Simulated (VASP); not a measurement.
Input of a VASP 6.6.1 run:

INCAR

```
PREC = Accurate ; ENCUT = 520
EDIFF = 1E-7 ; ISMEAR = 0
SIGMA = 0.15 ; LREAL = F
LASPH = T ; NELM = 100
ALGO = Normal ; ISIF = 2
LWAVE = F ; LCHARG = T
GGA = PS ; LELF = T
LVHAR = T ; NBANDS = 16
```

The input KPOINTS:

```
Automatic mesh
0
Gamma
  18 18 18
```

POSCAR

```
AgO
1.0
    0.0000000000      2.5284000000      2.5284000000
    2.5284000000      0.0000000000      2.5284000000
    2.5284000000      2.5284000000      0.0000000000
Ag O
1 1
Direct
    0.0000000000      0.0000000000      0.0000000000
    0.7500000000      0.7500000000      0.7500000000
```

Potentials or basis: VASP PAW PBE potentials, release 64 (Ag, O).

Command:

```console
$ cat potpaw_PBE.64/Ag/POTCAR potpaw_PBE.64/O/POTCAR > POTCAR
$ mpirun -np 1 vasp_std > vasp.out
```

**Question.** Estimate the band gap on the k mesh.

**Answer.** Zero (an odd number of electrons rules out a gap without spin polarisation).

**Question.** Predict the pressure.

**Answer.** -6.0 GPa.

Caveat: the cell differs from its parent crystal (strain +0.050 along x and y, +0.050 along z); the cell stands under tension; the PAW data sets were made with another functional, which shifts forces and pressure a little; an odd number of electrons without spin polarisation forces a metal; a magnetic or distorted state may lie lower.

The PBEsol single point behind this (2 atoms in its input) took 2.2 min of wall time on one MPI rank of Intel Xeon Platinum 8488C (Sapphire Rapids). The host was shared with other jobs.
